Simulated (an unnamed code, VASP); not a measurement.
# TaF3: VASP beside the unnamed code

```
CELL_PARAMETERS angstrom
3.90120 0.00000 0.00000
0.00000 3.90120 0.00000
0.00000 0.00000 3.90120
ATOMIC_POSITIONS crystal
Ta 0.00000 0.00000 0.00000
F 0.00000 0.00000 0.50000
F 0.00000 0.50000 0.00000
F 0.50000 0.00000 0.00000
```

Alike in both runs: task relaxation of cell and atoms; functional PBE; k mesh 7 × 7 × 7; occupations fermi-dirac, width 0.05 eV; no spin polarisation; Hubbard terms Ta d U = 4.0 eV.

```csv
,VASP,unnamed code
version,VASP 6.6.1,unnamed code
potentials or method,"VASP PAW PBE potentials, release 64 (Ta_sv_GW, F)",unnamed-code PAW
plane-wave cutoff (eV),700,420
valence electrons in the cell,34,34
```

```csv
,VASP,unnamed code,unnamed code less VASP
"gap on the k mesh at the Fermi level, each at its own relaxed structure (eV)",none,none,-
relaxed volume (Å³/atom),18.07,17.86,-0.217
relaxed length of the cell vector where the two differ most in proportion (Å),4.166,4.149,-0.0168
```

The programs project onto different local orbitals, so the same U acts differently, and such runs can settle in different states. A gap of «none» marks a metal or a gap that the smearing closes.

Neither program's run includes spin-orbit coupling. Noted on VASP's run: the volume moved by over 15 %. Noted on the unnamed code's run: the volume moved by over 15 %; the plane-wave basis is chosen anew once the cell has moved, so the energies of steps on either side of that aren't comparable.

Cost of the runs:

|  | VASP | unnamed code |
| --- | --- | --- |
| wall time | not given | 13 s |
| run on | 1 core | 2 threads |
| processor | Intel Xeon Platinum 8488C (Sapphire Rapids) | Arm Neoverse V1 |
| launch command | `mpirun -np 1 vasp_std > vasp.out` | `dft run input.yaml --threads 2 --pin off --max-ram 5632MiB --backend cpu --events-out ev --progress --plain --runs-dir out` |

Each time is that of a single run on a host shared with other jobs, which can slow it. The unnamed code's time covers its whole relaxation, of 10 steps. The unnamed code was a development build.
